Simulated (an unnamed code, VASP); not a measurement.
One calculation of HgTe, two programs

INCAR

```
ALGO = Normal
EDIFF = 1E-6
ENCUT = 500
GGA = PS
GGA_COMPAT = F
ISIF = 2
ISMEAR = 0
IVDW = 13
LASPH = T
LCHARG = T
LELF = T
LREAL = F
LVHAR = T
LWAVE = F
NBANDS = 36
NELM = 120
PREC = Accurate
SIGMA = 0.01
```

The input KPOINTS:

```
k-points
0
Gamma
  6 6 2
```

The input POSCAR:

```
HgTe
1.0
    4.6629260000      0.0000000000      0.0000000000
   -2.3314630000      4.0382123720      0.0000000000
    0.0000000000      0.0000000000     10.4080030000
Hg Te
3 3
Direct
    0.6883190000      0.6883190000      0.0000000000
    0.3116810000      0.0000000000      0.6666670000
    0.0000000000      0.3116810000      0.3333330000
    0.5137170000      0.5137170000      0.5000000000
    0.4862830000      0.0000000000      0.1666670000
    1.0000000000      0.4862830000      0.8333330000
```

Input for the unnamed code:

```yaml
crystal:
  lattice:
    - [4.662926, 0.0, 0.0]
    - [-2.331462999999999, 4.038212371966957, 0.0]
    - [0.0, 0.0, 10.408003]
  atoms:
    - { symbol: Hg, position: [0.6883190000000001, 0.688319, 0.0] }
    - { symbol: Hg, position: [0.311681, 0.0, 0.666667] }
    - { symbol: Hg, position: [1.917875236830485e-18, 0.311681, 0.333333] }
    - { symbol: Te, position: [0.513717, 0.513717, 0.5] }
    - { symbol: Te, position: [0.486283, 0.0, 0.166667] }
    - { symbol: Te, position: [1.0, 0.486283, 0.833333] }
kpoints:
  mp_grid:
    grid: [6, 6, 2]
hamiltonian:
  xc: pbesol
  dispersion: d4
scf:
  occupations:
    method: fixed
output:
  optics:
    de: 0.1
    scissors: 1.5
    nscf_kmesh:
      grid: [6, 6, 4]
    bands:
      spectra_wanted_up_to: 6.0
```

Alike in both runs: task single point; functional PBEsol; dispersion D4; k mesh 6 × 6 × 2; no spin polarisation.

```csv
,VASP,unnamed code
version,VASP 6.6.1,unnamed code
potentials or method,"VASP PAW PBE potentials, release 64 (Hg, Te)","plane waves, PAW"
plane-wave cutoff (eV),500,420
occupations,"gaussian, width 0.01 eV",fixed
valence electrons in the cell,54,108
```

VASP gave:

| Property | Result |
| --- | --- |
| gap on the k mesh at the Fermi level (eV) | 0.63 |

Which values does the unnamed code return?

gap on the k mesh at the Fermi level (eV): 0.65.

VASP's potentials were made for PBE, not for PBEsol. VASP's potentials hold 54 valence electrons a cell and the unnamed code's 108, so a difference there can come from the potentials and not from the codes. The unnamed code's warnings: structure snapped to symmetry.

Spin-orbit coupling is off throughout.

Time and hardware:

- unnamed code: 7.3 min of wall time on 1 thread of an Intel Xeon at 2.3 GHz.

Each run was timed once on a shared host, so it is rough. A run may also have computed things that aren't shown. The unnamed code was a development build. These times show the scale of the cost.
